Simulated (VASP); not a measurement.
A run of VASP 6.6.1 is set up as follows.

The input INCAR:

```
SYSTEM = CaSe
PREC = Accurate
ENCUT = 520
EDIFF = 1E-7
ISMEAR = 0
SIGMA = 0.05
LREAL = .False.
LASPH = .True.
NELM = 100
ALGO = Normal
ISIF = 2
LWAVE = .False.
LCHARG = .False.
NBANDS = 15
```

KPOINTS

```
regular mesh
0
Gamma
  6 6 6
  0 0 0
```

The input POSCAR:

```
CaSe
1.0
    0.0000000000      3.3000000000      3.3000000000
    3.3000000000      0.0000000000      3.3000000000
    3.3000000000      3.3000000000      0.0000000000
Ca Se
1 1
Direct
    0.0000000000      0.0000000000      0.0000000000
    0.6843920149      0.7718693284      0.7718693284
```

Potentials or basis: VASP PAW LDA potentials, release 64 (Ca_sv, Se).

Launch:

```bash
$ cat potpaw_LDA.64/Ca_sv/POTCAR potpaw_LDA.64/Se/POTCAR > POTCAR
$ mpirun -np 1 vasp_std > vasp.out
```

Estimate the band gap on the k mesh.

2.69 eV, indirect (least direct gap 2.88 eV).

Predict the pressure.

-1.7 GPa.

Estimate the largest force.

1.339 eV/Å.

Stress tensor (GPa, compression positive):
```
-1.68 -1.99 -1.99
-1.99 -1.68  1.99
-1.99  1.99 -1.68
```

Caveat: the cell differs from its parent crystal (all Se atoms moved +0.250 Å, as atom 2 towards its neighbour atom 1 (Ca) at 2.858 Å); forces of over 1 eV/Å act on the atoms, so gaps and moduli don't describe the material at rest. A k mesh can miss the band edges.

Timing: the LDA single point behind this (2 atoms in its input) took 32 s of wall time on one MPI rank of Intel Xeon 6975P-C. The host was shared with other jobs, which can slow a run.
